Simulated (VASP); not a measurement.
**Cd6Si6P11H (a cell with a defect): single point with PBEsol**

The system is Cd6Si6P11H (a cell with a defect).

```
CELL_PARAMETERS angstrom
-2.82239 2.82237 5.25031
2.82237 -2.82239 5.25031
8.46708 8.46708 -15.75099
ATOMIC_POSITIONS crystal
Cd 0.00612 0.01042 0.00016
Cd 0.00971 0.99897 0.66726
Cd 0.76233 0.29452 0.16827
Cd 0.76229 0.23254 0.83332
Cd 0.77228 0.22676 0.48721
Cd 0.08049 0.13910 0.35761
Si 0.50248 0.50621 0.00255
Si 0.49106 0.44228 0.66669
Si 0.24653 0.76099 0.16596
Si 0.23836 0.73454 0.83130
Si 0.47548 0.51930 0.33035
Si 0.21336 0.68816 0.47170
P 0.37549 0.43151 0.18163
P 0.38644 0.41400 0.85077
P 0.87020 0.85285 0.14812
P 0.85397 0.79050 0.80897
P 0.86847 0.82312 0.48271
P 0.56525 0.05335 0.64153
P 0.16490 0.62646 0.01324
P 0.16587 0.61370 0.68222
P 0.57842 0.14094 0.31225
P 0.56783 0.11507 0.97693
P 0.15629 0.69824 0.34917
H 0.36960 0.38595 0.55911
```

```yaml
Program: VASP 6.6.1
Task: single point
Functional: PBEsol
Potentials_or_basis: VASP PAW PBE potentials, release 64 (Cd, Si, P, H)
Cutoff: 400 eV
k_mesh: 1 × 1 × 1, shifted
Occupations: fermi-dirac, width 0.05 eV
Spin: no spin polarisation
Dipole_correction: no
Further_INCAR_settings: ALGO = Normal; EDIFF = 1e-06; NBANDS = 94; ISYM = 0
```

```yaml
Pressure: -0.4 GPa
Largest_force: 0.039 eV/Å
```

Forces in eV/Å, atoms in the order of the input:
```
Cd   0.000 -0.001  0.004
Cd   0.007 -0.003 -0.005
Cd  -0.004 -0.001 -0.008
Cd   0.006  0.005 -0.006
Cd   0.019 -0.005 -0.015
Cd   0.006  0.011  0.006
Si   0.000  0.007 -0.002
Si   0.013  0.006 -0.002
Si   0.000  0.001 -0.003
Si   0.003  0.002  0.005
Si   0.000  0.002 -0.006
Si   0.016 -0.008  0.012
P    0.021 -0.001  0.003
P    0.027  0.000  0.005
P   -0.021 -0.004 -0.009
P   -0.025 -0.005 -0.014
P   -0.033  0.001 -0.001
P   -0.012 -0.022  0.004
P    0.005  0.029  0.005
P    0.004  0.031 -0.009
P   -0.013 -0.032  0.018
P   -0.012 -0.034 -0.002
P    0.004  0.027  0.006
H   -0.008 -0.006  0.010
```

Stress tensor (GPa, compression positive):
```
-0.97 -1.19 -1.83
-1.19  1.01 -1.75
-1.83 -1.75 -1.21
```

Levels at points of the mesh, in eV from the Fermi level:
```tsv
k point	band 72	band 73	band 74	band 75	band 76	band 77	band 78	band 79	band 80	band 81
(0.25, 0.25, 0.25)	-1.36	-1.23	-1.05	-1.01	-0.84	0.84	1.19	1.53	1.64	1.78
```

It took 120 s on 1 thread of Intel Xeon 8481C (shared host), peak memory 0.69 GiB.

Caveat: the k points lie up to 1.02 Å⁻¹ apart, too coarse for converged energies, forces and pressures; the PAW data sets were made with another functional, which shifts forces and pressure a little.
